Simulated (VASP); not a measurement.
Input of a VASP 6.6.1 run:

Contents of POSCAR:

```
LiF
1.0
    3.0810126435      0.0000000000      0.0000000000
   -1.5405063218      2.6682352187      0.0000000000
    0.0000000000      0.0000000000      4.7853429566
Li F
2 2
Direct
    0.3333333333      0.6666666667     -0.0074305319
    0.6666666667      0.3333333333      0.4925694681
    0.3333333333      0.6666666667      0.3824305319
    0.6666666667      0.3333333333      0.8824305319
```

The input INCAR.step1:

```
  PREC = Accurate
  ENCUT = 500
  EDIFF = 1E-8
  ISMEAR = 0
  SIGMA = 0.01
  LREAL = False
  LASPH = True
  NELM = 80
  ALGO = Normal
  LWAVE = True
  LCHARG = False
  GGA = PE
```

INCAR.step2

```
  PREC = Accurate
  ENCUT = 500
  EDIFF = 1E-8
  ISMEAR = 0
  SIGMA = 0.01
  LREAL = False
  LASPH = True
  NELM = 1
  ALGO = Exact
  LWAVE = True
  LCHARG = False
  GGA = PE
  NBANDS = 60
  LOPTICS = True
  ISTART = 1
```

Contents of INCAR.step3:

```
  PREC = Accurate
  ENCUT = 500
  EDIFF = 1E-8
  ISMEAR = 0
  SIGMA = 0.01
  LREAL = False
  LASPH = True
  ALGO = EVGW0
  LWAVE = False
  LCHARG = False
  GGA = PE
  NELMGW = 1
  NBANDS = 60
  ENCUTGW = 150.0
  NOMEGA = 48
  PRECFOCK = Fast
  ISTART = 1
  NBANDSGW = 16
```

The input KPOINTS:

```
regular mesh
0
Gamma
  6 6 4
```

Potentials or basis: VASP PAW PBE potentials, release 64 (Li_GW, F_GW).

Run with:

```console
$ cat potpaw_PBE.64/Li_GW/POTCAR potpaw_PBE.64/F_GW/POTCAR > POTCAR
$ cp INCAR.step1 INCAR
$ mpirun -np 1 vasp_std > vasp.out
$ cp INCAR.step2 INCAR
$ mpirun -np 1 vasp_std > vasp.out
$ cp INCAR.step3 INCAR
$ mpirun -np 1 vasp_std > vasp.out
```

Task: Estimate the quasiparticle gap.

Result: 12.00 eV.

Task: Estimate the least direct quasiparticle gap.

Result: 12.00 eV.

Task: What does it give for the band gap of the starting levels on the mesh?

Result: 7.84 eV.

Task: Estimate the least direct gap of the starting levels on the mesh.

Result: 7.84 eV.

Caveat: the k points lie up to 0.39 Å⁻¹ apart; bands, screening cutoff and mesh are small and nothing is extrapolated, so the quasiparticle values aren't converged.

The VASP run behind this (4 atoms in its input) needed 5 min on one MPI rank of AMD EPYC 9R45 (Zen 5). The host was shared, so the time is rough.
